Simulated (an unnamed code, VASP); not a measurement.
**Sc in VASP and in the unnamed code**

File INCAR:

```
  PREC = Accurate
  ENCUT = 600
  EDIFF = 1E-7
  ISMEAR = -1
  SIGMA = 0.1
  LREAL = F
  LASPH = T
  NELM = 80
  ALGO = Normal
  ISIF = 3
  LWAVE = F
  LCHARG = F
  IBRION = 2
  NSW = 80
  EDIFFG = -0.01
```

Contents of KPOINTS:

```
regular mesh
0
Gamma
  11 11 3
```

Contents of POSCAR:

```
Sc
1.0
    3.2821872170      0.0000000000      0.0000000000
   -1.6410936085      2.8424575099      0.0000000000
    0.0000000000      0.0000000000     10.7196234508
Sc
4
Direct
    0.0000000000      0.0000000000      0.0000000000
    0.0000000000      0.0000000000      0.5000000000
    0.3333333333      0.6666666667      0.2500000000
    0.6666666667      0.3333333333      0.7500000000
```

Input for the unnamed code:

```yaml
crystal:
  lattice:
    - [3.282187217, 0.0, 0.0]
    - [-1.6410936085, 2.8424575099, 0.0]
    - [0.0, 0.0, 10.7196234508]
  atoms:
    - { symbol: Sc, position: [0.0, 0.0, 0.0] }
    - { symbol: Sc, position: [0.0, 0.0, 0.5] }
    - { symbol: Sc, position: [0.3333333333, 0.6666666667, 0.25] }
    - { symbol: Sc, position: [0.6666666667, 0.3333333333, 0.75] }
hamiltonian:
  xc: lda
  pseudopotentials:
    kind: paw
    paw:
      Sc: "pseudopotentials/Sc.paw"
basis:
  ecutwfc: 420
  fft_grid_basis: typed
kpoints:
  mp_grid: { grid: [11, 11, 3], shift: [0, 0, 0] }
magnetization:
  spin_polarized: false
scf:
  occupations: { method: fermi_dirac, width: 0.1 }
relax:
  max_steps: 60
  f_tol: 0.01
  cell: {}
```

Alike in both runs: task relaxation of cell and atoms; functional LDA; k mesh 11 × 11 × 3; occupations fermi-dirac, width 0.1 eV; no spin polarisation.

|  | VASP | unnamed code |
| --- | --- | --- |
| version | VASP 6.6.1 | unnamed code |
| potentials or method | VASP PAW LDA potentials, release 64 (Sc_sv), cutoff 600 eV | plane waves (420 eV) with PAW, scalar-relativistic |
| valence electrons in the cell | 44 | 44 |

```csv
,VASP,unnamed code,unnamed code less VASP
relaxed volume (Å³/atom),22.51,22.48,-0.031
relaxed cell length with the largest relative difference (Å),3.193,3.191,-0.0017
```

LDA's correlation is that of Perdew and Zunger in VASP and of Perdew and Wang (1992) in the unnamed code.

Time and hardware:

- unnamed code: 17 s of wall time on 2 threads of an Arm Neoverse N1.

Each time is that of a single run on a shared host, so it is rough. The unnamed code's time covers its whole relaxation, of 5 steps. The unnamed code was a development build.
